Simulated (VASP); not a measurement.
# V (Fd-3m) in VASP: electric field gradients with PBE

Aim: the electric field gradients of V with PBE.

All numbers are computed with VASP 6.6.1; they aren't measurements. Logs are shortened: lines on timing, memory, paths and dates and some standing lists are left out, and cuts for length are marked.

## (1) The cell of the first run

Symmetry: Fd-3m, No. 227, cubic system. The conventional cell has a = 5.557 Å, b = 5.557 Å, c = 5.557 Å, α = 90.00°, β = 90.00°, γ = 90.00°. V (site symmetry -43m) has 4 V at 2.41 Å within 3.2 Å.

This isn't the form of V at room conditions, which is bcc.

## (2) Electric field gradients, PBE, collinear spin, ferromagnetic start (21.45 Å³/atom)

Input file INCAR:

```
SYSTEM = V
ALGO     = Normal         ! electronic algorithm
EDIFF    = 1E-8           ! SCF threshold, eV
ENCUT    = 520            ! plane-wave cutoff, eV
GGA      = PE             ! functional
ISIF     = 2              ! what is computed and relaxed
ISMEAR   = -1             ! smearing method
ISPIN    = 2              ! spin polarisation
LASPH    = .TRUE.         ! aspherical terms in the spheres
LCHARG   = .FALSE.        ! write CHGCAR
LEFG     = .TRUE.       
LMAXMIX  = 4              ! l up to which the mixer works
LORBIT   = 11             ! projections on sites
LREAL    = .FALSE.        ! projectors in reciprocal space
LWAVE    = .FALSE.        ! write WAVECAR
MAGMOM   = 1.5 1.5        ! initial moments
NBANDS   = 24             ! bands
NELM     = 150            ! most SCF steps
PREC     = Accurate       ! precision mode
SIGMA    = 0.08           ! smearing width, eV
```

Input file KPOINTS:

```
k-points
0
G
  10 10 10
  0 0 0
```

Input file POSCAR:

```
V
1.0
    0.0000000000      2.7782963117      2.7782963117
    2.7782963117      0.0000000000      2.7782963117
    2.7782963117      2.7782963117      0.0000000000
V
2
Direct
    0.0000000000      0.0000000000      0.0000000000
    0.2500000000      0.2500000000      0.2500000000
```

Potentials or basis: VASP PAW PBE potentials, release 64 (V_sv).

Command:

```sh
$ cat potpaw_PBE.64/V_sv/POTCAR > POTCAR
$ mpirun -np 1 vasp_std > vasp.out
```

OUTCAR:

```text
SYSTEM = V
   EDIFF = 1E-8
   ENCUT = 520
   GGA = PE
   ISIF = 2
   ISMEAR = -1
   ISPIN = 2
   LASPH = .TRUE.
   LORBIT = 11
   LREAL = .FALSE.
   NELM = 150
   PREC = Accurate

 ion  position               nearest neighbor table
   1  0.000  0.000  0.000-   2 2.41   2 2.41   2 2.41   2 2.41
   2  0.250  0.250  0.250-   1 2.41   1 2.41   1 2.41   1 2.41

  LATTYP: Found a face centered cubic cell.
 ALAT       =     5.5565926234

  Lattice vectors:

 A1 = (   0.0000000000,   2.7782963117,   2.7782963117)
 A2 = (   2.7782963117,   0.0000000000,   2.7782963117)
 A3 = (   2.7782963117,   2.7782963117,   0.0000000000)

Analysis of symmetry for initial positions (statically):
=====================================================================
 Subroutine PRICEL returns:
 Original cell was already a primitive cell.

 Routine SETGRP: Setting up the symmetry group for a
 face centered cubic supercell.

 Subroutine GETGRP returns: Found 48 space group operations
 (whereof 24 operations were pure point group operations)
 out of a pool of 48 trial point group operations.

The static configuration has the point symmetry T_d .
 The point group associated with its full space group is O_h .

Analysis of symmetry for dynamics (positions and initial velocities):
=====================================================================
 Subroutine PRICEL returns:
 Original cell was already a primitive cell.

 Routine SETGRP: Setting up the symmetry group for a
 face centered cubic supercell.

 Subroutine GETGRP returns: Found 48 space group operations
 (whereof 24 operations were pure point group operations)
 out of a pool of 48 trial point group operations.

The dynamic configuration has the point symmetry T_d .
 The point group associated with its full space group is O_h .

Analysis of structural, dynamic, and magnetic symmetry:
=====================================================================
 Subroutine PRICEL returns:
 Original cell was already a primitive cell.

 Routine SETGRP: Setting up the symmetry group for a
 face centered cubic supercell.

 Subroutine GETGRP returns: Found 48 space group operations
 (whereof 24 operations were pure point group operations)
 out of a pool of 48 trial point group operations.

The overall configuration has the point symmetry T_d .
[... 807 lines left out ...]
 spin component 2

 k-point     1 :       0.0000    0.0000    0.0000
  band No.  band energies     occupation
      1     -58.1720      1.00000
      2     -57.7989      1.00000
      3     -32.1754      1.00000
      4     -32.1754      1.00000
      5     -32.1754      1.00000
      6     -31.6083      1.00000
[... 637 lines left out ...]
     23      15.1766      0.00000
     24      16.2578      0.00000

 [... further k-points ...]

------------------------ aborting loop because EDIFF is reached ----------------------------------------

  FORCE on cell =-STRESS in cart. coord.  units (eV):
  Direction    XX          YY          ZZ          XY          YZ          ZX
  --------------------------------------------------------------------------------------
  -------------------------------------------------------------------------------------
  Total       -0.6661893     -0.6661893     -0.6661893     -0.0000000      0.0000000      0.0000000
  in kB      -24.8852829    -24.8852829    -24.8852829     -0.0000000      0.0000000      0.0000000
  external PRESSURE =     -24.8852829 kB  Pullay stress =       0.0000000 kB

 VOLUME and BASIS-vectors are now :
 -----------------------------------------------------------------------------
  energy-cutoff  :      520.00
  volume of cell :       42.89
      direct lattice vectors                 reciprocal lattice vectors
     0.000000000  2.778296312  2.778296312    -0.179966405  0.179966405  0.179966405
     2.778296312  0.000000000  2.778296312     0.179966405 -0.179966405  0.179966405
     2.778296312  2.778296312  0.000000000     0.179966405  0.179966405 -0.179966405

 POSITION                                       TOTAL-FORCE (eV/Angst)
 -----------------------------------------------------------------------------------
      0.00000      0.00000      0.00000         0.000000      0.000000      0.000000
      1.38915      1.38915      1.38915        -0.000000     -0.000000     -0.000000
 -----------------------------------------------------------------------------------
    total drift:                                0.000000     -0.000000      0.000000

  FREE ENERGIE OF THE ION-ELECTRON SYSTEM (eV)
  ---------------------------------------------------
  free  energy   TOTEN  =       -13.4123913978 eV

  energy  without entropy=      -13.3500875873  energy(sigma->0) =      -13.38123949

 Electric field gradients (V/A^2)
---------------------------------------------------------------------
 ion       V_xx      V_yy      V_zz      V_xy      V_xz      V_yz
---------------------------------------------------------------------
   1       0.000     0.000    -0.000    -0.000    -0.000    -0.000
   2       0.000     0.000    -0.000    -0.000    -0.000    -0.000
---------------------------------------------------------------------

 Electric field gradients after diagonalization (V/A^2)
 (convention: |V_zz| > |V_xx| > |V_yy|)
----------------------------------------------------------------------
 ion       V_xx      V_yy      V_zz     asymmetry (V_yy - V_xx)/ V_zz
----------------------------------------------------------------------
   1       0.000     0.000    -0.001       0.000
   2       0.000     0.000    -0.001       0.000
----------------------------------------------------------------------

           NMR quadrupolar parameters

 Cq : quadrupolar parameter    Cq=e*Q*V_zz/h
 eta: asymmetry parameters     (V_yy - V_xx)/ V_zz
 Q  : nuclear electric quadrupole moment in mb (millibarn)
----------------------------------------------------------------------
 ion       Cq(MHz)       eta       Q (mb)
----------------------------------------------------------------------
   1      -0.000       0.000       1.000
   2      -0.000       0.000       1.000
----------------------------------------------------------------------

 total charge

# of ion       s       p       d       tot
------------------------------------------
    1        2.340   6.095   3.169  11.604
    2        2.340   6.095   3.169  11.604
--------------------------------------------------
tot          4.680  12.190   6.338  23.208

 magnetization (x)

# of ion       s       p       d       tot
------------------------------------------
    1        0.083   0.079   1.553   1.716
    2        0.083   0.079   1.553   1.716
--------------------------------------------------
tot          0.166   0.159   3.106   3.432
```

OSZICAR:

```text
N       E                     dE             d eps       ncg     rms          rms(c)
DAV:   1     0.297767009690E+03    0.29777E+03   -0.14532E+04  4568   0.114E+03
DAV:   2    -0.686855714989E+01   -0.30464E+03   -0.29589E+03  4688   0.390E+02
DAV:   3    -0.141508945387E+02   -0.72823E+01   -0.72449E+01  5144   0.731E+01
DAV:   4    -0.141993137131E+02   -0.48419E-01   -0.48417E-01  4752   0.633E+00
DAV:   5    -0.142000374401E+02   -0.72373E-03   -0.72372E-03  5320   0.736E-01    0.144E+01
DAV:   6    -0.133397918162E+02    0.86025E+00   -0.58892E+00  4880   0.202E+01    0.343E+00
DAV:   7    -0.134035990378E+02   -0.63807E-01   -0.22154E-01  4656   0.414E+00    0.163E+00
DAV:   8    -0.134088192150E+02   -0.52202E-02   -0.16268E-02  4904   0.107E+00    0.999E-01
DAV:   9    -0.134111606047E+02   -0.23414E-02   -0.27206E-03  4800   0.440E-01    0.348E-01
DAV:  10    -0.134121956473E+02   -0.10350E-02   -0.75992E-04  4768   0.157E-01    0.974E-02
DAV:  11    -0.134123973983E+02   -0.20175E-03   -0.28313E-04  4752   0.781E-02    0.187E-02
DAV:  12    -0.134123928011E+02    0.45973E-05   -0.19247E-05  4800   0.341E-02    0.111E-02
DAV:  13    -0.134123912729E+02    0.15282E-05   -0.47305E-06  4928   0.166E-02    0.494E-03
DAV:  14    -0.134123912575E+02    0.15365E-07   -0.27902E-07  4952   0.513E-03    0.190E-03
DAV:  15    -0.134123912475E+02    0.10007E-07   -0.19696E-08  4112   0.941E-04    0.812E-04
DAV:  16    -0.134123913736E+02   -0.12607E-06   -0.13980E-08  3864   0.851E-04    0.358E-04
DAV:  17    -0.134123913995E+02   -0.25927E-07   -0.31221E-09  2984   0.414E-04    0.644E-05
DAV:  18    -0.134123913978E+02    0.17253E-08   -0.12297E-10  2384   0.113E-04
   1 F= -.13412391E+02 E0= -.13381239E+02  d E =-.623038E-01  mag=     3.8298
```

Run time: 2.6 min. Hardware: 1 thread of Intel Xeon Platinum 8375C at 2.90GHz (Ice Lake), shared host; peak memory 0.22 GiB.

What came out:

```yaml
Free_energy: -13.4124 eV
Pressure: -2.5 GPa
Net_moment: 3.83 μB per cell
Site_moments: V +1.72 μB
Largest_electric_field_gradient_by_atom: zero within the noise of the run
Valence_electrons_inside_the_program's_atomic_spheres: V 11.60
```
